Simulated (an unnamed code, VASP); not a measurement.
## Two plane-wave programs on HfTe6Mo

```xyz
8
Lattice="6.6793 0.0000 0.0000 -3.3397 5.7845 0.0000 0.0000 0.0000 6.1876" Properties=species:S:1:pos:R:3 pbc="T T T"
Hf    0.0000    0.0000    0.0000
Te    2.3320    0.0000    1.6362
Te   -2.1737    3.7649    4.5514
Te    1.1660    2.0196    4.5514
Te   -1.1660    2.0196    1.6362
Te    2.1737    3.7649    1.6362
Te    4.3473    0.0000    4.5514
Mo    0.0000    0.0000    3.0938
```

Alike in both runs: functional PBE; k mesh 3 × 3 × 3; occupations gaussian, width 0.2 eV; no spin polarisation.

The unnamed code relaxed the structure, and its values are those at the end. VASP's run is a single point on that final structure, the one shown.

|  | VASP | unnamed code |
| --- | --- | --- |
| version | VASP 6.6.1 | unnamed code |
| potentials or method | VASP PAW PBE potentials, release 64 (Hf_pv, Te, Mo_sv) | scalar-relativistic, plane waves, PAW |
| plane-wave cutoff (eV) | 500 | 420 |
| valence electrons in the cell | 60 | 136 |

```tsv
	VASP	unnamed code	unnamed code less VASP
gap on the k mesh at the Fermi level (eV)	none	none	-
pressure (GPa)	-0.1	-0.1	+0.08
rms of the force components (eV/Å)	0.005	0.002	-0.0021
```

A gap of «none» marks a metal or a gap that the smearing closes. The functional is the same, so the differences come from potentials, cutoffs and numerics. VASP's potentials hold 60 valence electrons a cell and the unnamed code's 136, so a difference there can come from the potentials and not from the codes.

The k mesh is coarse, so the values compare programs but aren't converged. Spin-orbit coupling is off throughout.

Cost of the runs:

- unnamed code: 56 s of wall time on 1 thread of an Intel Xeon Platinum 8259CL (Skylake/Cascade Lake), started by `dft run input.yaml --threads 1 --pin off --max-ram 2560MiB --backend cpu --events-out ev --progress --plain --runs-dir out`.

Each time is that of a single run on a host shared with other jobs, which can slow it. The unnamed code's time covers its whole relaxation, of 6 steps. The unnamed code was a development build. These times show the scale of the cost.
